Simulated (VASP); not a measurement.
Crystal: NbP.

```
Nb P
1.0
    -3.32025    0.00000    0.00000
     0.00000   -3.32025    0.00000
     0.00000    0.00000   11.29039
Nb P
4 4
Direct
  0.00000 0.00000 0.75019
  0.50000 0.50000 0.25019
  0.50000 0.00000 0.50019
  0.00000 0.50000 0.00019
  0.00000 0.00000 0.33244
  0.50000 0.50000 0.83244
  0.00000 0.50000 0.58244
  0.50000 0.00000 0.08244
```

Base run:

```yaml
Program: VASP 6.6.1
Functional: PBEsol
Dispersion: D3(BJ)
Potentials_or_basis: VASP PAW PBE potentials, release 64 (Nb_sv, P)
Cutoff: 520 eV
k_mesh: 14 × 14 × 4
Occupations: gaussian, width 0.15 eV
Spin: no spin polarisation
```

Its results: band gap on the k mesh zero (bands 36 and 37 overlap by 0.09 eV); pressure -6.5 GPa; largest force 0.004 eV/Å.

The run is repeated on the same cell with these changes: dispersion from D3(BJ) to none; further incar settings from ALGO = Normal; EDIFF = 1e-06; NBANDS = 46 to ALGO = Normal; EDIFF = 1e-07; NBANDS = 46. What comes out?

Band gap on the k mesh zero (bands 36 and 37 overlap by 0.09 eV); pressure -0.2 GPa; largest force 0.004 eV/Å.

Caveats: the PAW data sets were made with another functional, which shifts forces and pressure a little; the cell stands under tension (at least some runs).

Wall time of the runs with 8 atoms in the input: PBEsol single point, 4.9 min; PBEsol+D3(BJ) single point, 5.6 min. They ran on one MPI rank of Intel Xeon 6975P-C (Granite Rapids). Launch command: `mpirun -np 1 vasp_std > vasp.out`. This isn't a like-for-like benchmark. The hosts were shared with other jobs, which can slow a run.
